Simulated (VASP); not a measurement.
# Os (P6_3/mmc) in VASP: notebook, part 2 of 2

VASP 6.6.1.

### Step 3. Relaxation of cell and atoms, r2SCAN

This run uses another cell than the first one, of 13.98 Å³/atom.

File POSCAR:

```
Os
1.0
    2.7341000000      0.0000000000      0.0000000000
   -1.3670500000      2.3678000565      0.0000000000
    0.0000000000      0.0000000000      4.3197000000
Os
2
Direct
    0.3333333333      0.6666666667      0.2500000000
    0.6666666667      0.3333333333      0.7500000000
```

File INCAR.step1:

```
PREC = Accurate ; ENCUT = 600
ISMEAR = -1 ; SIGMA = 0.1
LREAL = F ; LASPH = T
NELM = 100 ; GGA = PE
ALGO = Normal ; EDIFF = 1E-4
LWAVE = T ; LCHARG = F
```

File INCAR.step2:

```
PREC = Accurate ; ENCUT = 600
EDIFF = 1E-7 ; ISMEAR = -1
SIGMA = 0.1 ; LREAL = F
LASPH = T ; NELM = 100
ALGO = Normal ; ISIF = 3
LWAVE = F ; LCHARG = F
METAGGA = R2SCAN ; LMIXTAU = T
IBRION = 2 ; NSW = 100
EDIFFG = -0.002 ; ISTART = 1
```

File KPOINTS:

```
Automatic mesh
0
Gamma
  14 14 8
```

Potentials or basis: VASP PAW PBE potentials, release 64 (Os).

On the command line:

```sh
$ cat potpaw_PBE.64/Os/POTCAR > POTCAR
$ cp INCAR.step1 INCAR
$ mpirun -np 1 vasp_std > vasp.out
$ cp INCAR.step2 INCAR
$ mpirun -np 1 vasp_std > vasp.out
```

OUTCAR:

```text
PREC = Accurate
   ENCUT = 600
   EDIFF = 1E-7
   ISMEAR = -1
   LREAL = F
   LASPH = T
   NELM = 100
   ISIF = 3
   METAGGA = R2SCAN
   IBRION = 2
   NSW = 100
   EDIFFG = -0.002
   ISTART = 1

 ion  position               nearest neighbor table
   1  0.333  0.667  0.250-   2 2.68   2 2.68   2 2.68   2 2.68   2 2.68   2 2.68
   2  0.667  0.333  0.750-   1 2.68   1 2.68   1 2.68   1 2.68   1 2.68   1 2.68

  LATTYP: Found a hexagonal cell.
 ALAT       =     2.7341000000
 C/A-ratio  =     1.5799348963

  Lattice vectors:

 A1 = (   2.7341000000,   0.0000000000,   0.0000000000)
 A2 = (  -1.3670500000,   2.3678000565,   0.0000000000)
 A3 = (   0.0000000000,   0.0000000000,   4.3197000000)

Analysis of symmetry for initial positions (statically):
[... 343 lines left out ...]
      5       6.3326      2.00000
      6       6.9027      2.00000
      7       6.9027      2.00000
      8       7.5335      2.00000
      9       7.5335      2.00000
     10       9.2276      0.94508
     11      10.9247      0.00000
     12      10.9247      0.00000
[... 331 lines left out ...]
 k-point    24 :       0.3571    0.2857    0.0000
  band No.  band energies     occupation
      1       2.4335      2.00000
      2       3.3867      2.00000
      3       3.5036      2.00000
      4       4.4584      2.00000
      5       5.4636      2.00000
      6       5.7958      2.00000
      7       7.7451      2.00000
      8      10.5441      0.00000
      9      11.0021      0.00000
     10      11.3531      0.00000
     11      14.8443      0.00000
     12      14.8920      0.00000

 [... further k-points ...]

------------------------ aborting loop because EDIFF is reached ----------------------------------------

  FORCE on cell =-STRESS in cart. coord.  units (eV):
  Direction    XX          YY          ZZ          XY          YZ          ZX
  --------------------------------------------------------------------------------------
  -------------------------------------------------------------------------------------
  Total       -0.0005146     -0.0005146      0.0021812     -0.0000000     -0.0000000      0.0000000
  in kB       -0.0293305     -0.0293305      0.1243132     -0.0000000     -0.0000000      0.0000000
  external PRESSURE =       0.0218840 kB  Pullay stress =       0.0000000 kB
[... 17 lines left out ...]
  FREE ENERGIE OF THE ION-ELECTRON SYSTEM (eV)
  ---------------------------------------------------
  free  energy   TOTEN  =      -106.0254702856 eV

  energy  without entropy=     -105.9827973676  energy(sigma->0) =     -106.00413383

 reached required accuracy - stopping structural energy minimisation
```

OUTCAR.step1:

```text
PREC = Accurate
   ENCUT = 600
   ISMEAR = -1
   LREAL = F
   LASPH = T
   NELM = 100
[... 582 lines left out ...]
 -----------------------------------------------------------------------------------
     -0.00000      1.57853      1.07993        -0.000000      0.000000      0.000000
      1.36705      0.78927      3.23977         0.000000     -0.000000      0.000000
 -----------------------------------------------------------------------------------
    total drift:                               -0.000000      0.000000     -0.000000

  FREE ENERGIE OF THE ION-ELECTRON SYSTEM (eV)
  ---------------------------------------------------
  free  energy   TOTEN  =       -22.5030050890 eV

  energy  without entropy=      -22.4591525132  energy(sigma->0) =      -22.48107880
```

OSZICAR.step1:

```text
N       E                     dE             d eps       ncg     rms          rms(c)
DAV:   1     0.117892371996E+03    0.11789E+03   -0.83107E+03  2880   0.144E+03
DAV:   2    -0.150247572940E+02   -0.13292E+03   -0.12036E+03  2964   0.420E+02
DAV:   3    -0.236355322726E+02   -0.86108E+01   -0.76871E+01  3676   0.848E+01
DAV:   4    -0.239024464594E+02   -0.26691E+00   -0.26282E+00  3028   0.156E+01
DAV:   5    -0.239057440915E+02   -0.32976E-02   -0.32929E-02  3364   0.142E+00    0.232E+01
DAV:   6    -0.228350769110E+02    0.10707E+01   -0.11460E+00  3112   0.100E+01    0.107E+01
DAV:   7    -0.225108912167E+02    0.32419E+00   -0.83681E-01  3336   0.844E+00    0.457E-01
DAV:   8    -0.225053043182E+02    0.55869E-02   -0.74666E-03  2936   0.721E-01    0.288E-01
DAV:   9    -0.225029646177E+02    0.23397E-02   -0.15764E-03  3096   0.484E-01    0.597E-02
DAV:  10    -0.225030050890E+02   -0.40471E-04   -0.63732E-05  1592   0.884E-02
   1 F= -.22503005E+02 E0= -.22481079E+02  d E =-.438526E-01
```

Run time: 29 min. Hardware: 1 thread of Oxide Virtual Turin-like, shared host; peak memory 0.17 GiB.

What came out:

```
Free energy                           : -106.0255 eV
Relaxed volume                        : 14.06 Å³/atom
Relaxed cell                          : a = 2.741 Å, b = 2.741 Å, c = 4.320 Å, α = 90.00°, β = 90.00°, γ = 120.00°
Space group after relaxing (to 0.1 Å) : P6_3/mmc (No. 194)
Energy gained by relaxing             : 0.6 meV/atom
Ionic steps                           : 5
Pressure after relaxing               : 0.0 GPa
Band gap on the k mesh                : zero (bands 8 and 9 overlap by 3.87 eV)
```

Step by step:
| step | energy change (eV) | largest force (eV/Å) | pressure (GPa) | volume (Å³) |
| --- | --- | --- | --- | --- |
| 1 | 0.0000 | 0.0000 | 2.26 | 27.96 |
| 2 | 0.0191 | 0.0000 | -9.47 | 28.77 |
| 3 | -0.0011 | 0.0000 | -0.13 | 28.12 |
| 4 | -0.0011 | 0.0000 | 0.17 | 28.10 |
| 5 | -0.0012 | 0.0000 | 0.00 | 28.11 |

Final structure:
```
CELL_PARAMETERS angstrom
2.74131 0.00000 0.00000
-1.37066 2.37405 0.00000
0.00000 0.00000 4.31959
ATOMIC_POSITIONS crystal
Os 0.33333 0.66667 0.25000
Os 0.66667 0.33333 0.75000
```

Caveat: the PAW data sets were made with another functional, which shifts forces and pressure a little; spin-orbit coupling is left out, which moves the levels of the heavy elements. Zero-point motion and thermal expansion aren't in these numbers.
